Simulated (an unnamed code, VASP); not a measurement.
# NaF in VASP and in the unnamed code

File INCAR:

```
PREC     = Accurate       # precision mode
ENCUT    = 600            # plane-wave cutoff, eV
EDIFF    = 1E-6           # SCF threshold, eV
ISMEAR   = 0              # smearing method
SIGMA    = 0.02           # smearing width, eV
LREAL    = False          # projectors in reciprocal space
LASPH    = True           # aspherical terms in the spheres
NELM     = 120            # most SCF steps
ALGO     = Normal         # electronic algorithm
ISIF     = 2              # what is computed and relaxed
LWAVE    = False          # write WAVECAR
LCHARG   = True           # write CHGCAR
LELF     = True           # ELF
LVHAR    = True         
NBANDS   = 14             # bands
GGA_COMPAT= False
```

The input KPOINTS:

```
Automatic mesh
0
Gamma
  10 10 10
```

POSCAR

```
NaF
1.0
    0.0000000000      2.2511321385      2.2511321385
    2.2511321385      0.0000000000      2.2511321385
    2.2511321385      2.2511321385      0.0000000000
Na F
1 1
Direct
    0.0000000000      0.0000000000      0.0000000000
    0.5000000000      0.5000000000      0.5000000000
```

Input for the unnamed code:

```yaml
crystal:
  lattice:
    - [0.0, 2.2511321385, 2.2511321385]
    - [2.2511321385, 0.0, 2.2511321385]
    - [2.2511321385, 2.2511321385, 0.0]
  atoms:
    - { symbol: Na, position: [0.0, 0.0, 0.0] }
    - { symbol: F, position: [0.5, 0.5, 0.5] }
basis:
  ecutwfc: 420
kpoints:
  mp_grid: { grid: [10, 10, 10] }
  band_path:
    path:
      - [[0.0, 0.0, 0.0], [0.5, 0.0, 0.5], [0.625, 0.25, 0.625]]
      - [[0.375, 0.375, 0.75], [0.0, 0.0, 0.0], [0.5, 0.5, 0.5], [0.5, 0.25, 0.75], [0.5, 0.0, 0.5]]
    npoints: 10
hamiltonian:
  xc: lda
  pseudopotentials: { kind: paw, paw: { folder: soft_1 } }
scf:
  occupations: { method: gaussian, width: 0.02 }
  n_extra_bands: 7
output:
  forces: true
  stress: true
  eigenvalues: true
```

Alike in both runs: task single point; functional LDA; k mesh 10 × 10 × 10; occupations gaussian, width 0.02 eV; no spin polarisation.

|  | VASP | unnamed code |
| --- | --- | --- |
| version | VASP 6.6.1 | unnamed code |
| potentials or method | VASP PAW LDA potentials, release 64 (Na_pv, F), cutoff 600 eV | scalar-relativistic, plane waves, PAW |
| valence electrons in the cell | 14 | 16 |

The unnamed code gave:

```
gap on the k mesh at the Fermi level (eV) : 6.46
least direct gap on the mesh (eV)         : 6.46
pressure (GPa)                            : 0.0
```

Problem. Which values does VASP return?

Solution. gap on the k mesh at the Fermi level (eV): 6.44; least direct gap on the mesh (eV): 6.44; pressure (GPa): -0.1.

LDA's correlation is that of Perdew and Zunger in VASP and of Perdew and Wang (1992) in the unnamed code. VASP's potentials hold 14 valence electrons a cell and the unnamed code's 16, so a difference there can come from the potentials and not from the codes.

Cost of the runs:

|  | VASP | unnamed code |
| --- | --- | --- |
| wall time | not given | 0.73 s |
| run on | 1 core | 4 threads |
| processor | Intel Xeon 6975P-C (Granite Rapids) | Arm Neoverse V1 |
| launch command | `mpirun -np 1 vasp_std > vasp.out` | `dft run input.yaml --threads 4 --pin off --max-ram 12288MiB --backend cpu --events-out ev --progress --plain --runs-dir out` |

Each time is that of a single run on a host shared with other jobs, which can slow it. A time includes anything else that the run computed. The unnamed code was a development build.
